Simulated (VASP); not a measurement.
Write the native input for VASP 6.6.1 that does the following.

```yaml
Task: single point
Functional: PBE
Potentials_or_basis: VASP PAW PBE potentials, release 64 (Co, Si)
Cutoff: 520 eV
k_mesh: 6 × 6 × 4
Occupations: gaussian, width 0.1 eV
Spin: no spin polarisation
Dipole_correction: no
Further_INCAR_settings: ALGO = Normal; EDIFF = 1e-06; NBANDS = 26
```

The structure of Co3Si2 lies in POSCAR:

```
Co3Si2
1.0
    3.7666838455      0.0000000000      0.0000000000
   -1.8833419228      3.2620438983      0.0000000000
    0.0000000000      0.0000000000      4.7206751093
Co Si
3 2
Direct
    0.0000000000      0.0000000000      0.0000000000
    0.3333333333      0.6666666667      0.6702913388
    0.6666666667      0.3333333333      0.3297086612
    0.3333333333      0.6666666667      0.1878224798
    0.6666666667      0.3333333333      0.8121775202
```

One way to write it, as run:

INCAR

```
ALGO = Normal ; EDIFF = 1E-6
ENCUT = 520 ; GGA = PE
ISIF = 2 ; ISMEAR = 0
LASPH = True ; LCHARG = True
LELF = True ; LREAL = False
LVHAR = True ; LWAVE = False
NBANDS = 26 ; NELM = 60
PREC = Accurate ; SIGMA = 0.1
```

KPOINTS

```
k-points
0
Gamma
  6 6 4
```

Potentials or basis: VASP PAW PBE potentials, release 64 (Co, Si).

The run is started by

```console
$ cat potpaw_PBE.64/Co/POTCAR potpaw_PBE.64/Si/POTCAR > POTCAR
$ mpirun -np 1 vasp_std > vasp.out
```

It gave:

```
Pressure               : 0.1 GPa
Band gap on the k mesh : zero (an odd number of electrons rules out a gap without spin polarisation)
```

Caveat: the run has no spin polarisation.

It took 57 s on 1 thread of Intel Xeon 8259CL, on a shared host, peak memory 0.18 GiB.
